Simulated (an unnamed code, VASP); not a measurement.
W: VASP beside the unnamed code

```
W
1.0
    -1.56769    1.56769    1.56769
     1.56769   -1.56769    1.56769
     1.56769    1.56769   -1.56769
W
1
Direct
  0.00000 0.00000 0.00000
```

Alike in both runs: task single point; functional LDA; k mesh 14 × 14 × 14; occupations fermi-dirac, width 1 eV; no spin polarisation.

```csv
,VASP,unnamed code
version,VASP 6.6.1,unnamed code
potentials or method,"VASP PAW LDA potentials, release 64 (W_sv), cutoff 520 eV","plane waves (420 eV) with PAW, scalar-relativistic"
valence electrons in the cell,14,14
```

|  | VASP | unnamed code | unnamed code less VASP |
| --- | --- | --- | --- |
| pressure (GPa) | 18.1 | 16.1 | -1.97 |

LDA's correlation is that of Perdew and Zunger in VASP and of Perdew and Wang (1992) in the unnamed code.

Neither program's run includes spin-orbit coupling.

Cost of the runs:

- unnamed code: 0.61 s of wall time on 2 threads of an Arm Neoverse V2, started by `dft run input.yaml --threads 2 --pin off --max-ram 5120MiB --backend cpu --events-out ev --progress --plain --runs-dir out`.

Each time is that of a single run on a host shared with other jobs, which can slow it. A time includes anything else that the run computed. The unnamed code was a development build. These times show the scale of the cost.
